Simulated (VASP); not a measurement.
## VN2: single point with PBEsol

The system is VN2.

```
V N
1.0
    -2.15075    2.15075    2.49135
     2.15075   -2.15075    2.49135
     2.15075    2.15075   -2.49135
V N
2 4
Direct
  0.25000 0.25000 0.00000
  0.75000 0.75000 0.00000
  0.11510 0.61510 0.73020
  0.61510 0.88490 0.50000
  0.88490 0.38490 0.26980
  0.38490 0.11510 0.50000
```

```yaml
Program: VASP 6.6.1
Task: single point
Functional: PBEsol
Potentials_or_basis: VASP PAW PBE potentials, release 64 (V_sv, N)
Cutoff: 520 eV
k_mesh: 6 × 6 × 6, shifted
Occupations: gaussian, width 0.1 eV
Spin: no spin polarisation
```

| Property | Result |
| --- | --- |
| Pressure | -10.9 GPa |
| Largest force | 0.373 eV/Å |
| Band gap on the k mesh | zero (band 23 reaches 11.45 eV, above the bottom of band 24 at 11.31 eV) |

Forces on the atoms (eV/Å):
```
V    0.000  0.000  0.000
V    0.000  0.000  0.000
N   -0.264 -0.264  0.000
N    0.264 -0.264  0.000
N    0.264  0.264  0.000
N   -0.264  0.264  0.000
```

Stress tensor (GPa, compression positive):
```
-10.22   0.00   0.00
  0.00 -10.22   0.00
  0.00   0.00 -12.14
```

Levels at points of the mesh, in eV from the Fermi level:
| k point | band 20 | band 21 | band 22 | band 23 | band 24 | band 25 | band 26 | band 27 |
| --- | --- | --- | --- | --- | --- | --- | --- | --- |
| (0.08, 0.08, 0.08) | -3.21 | -2.82 | -2.40 | -2.15 | 0.66 | 0.85 | 0.96 | 1.10 |

Run time: 28 s on 1 thread of AMD EPYC 9R45 96-Core Processor (Zen 5) (shared host), peak memory 0.15 GiB.

Caveat: the PAW data sets were made with another functional, which shifts forces and pressure a little; the run has no spin polarisation. With open d or f shells a metallic result of PBEsol can be an artefact of self-interaction; +U or a hybrid may open a gap.
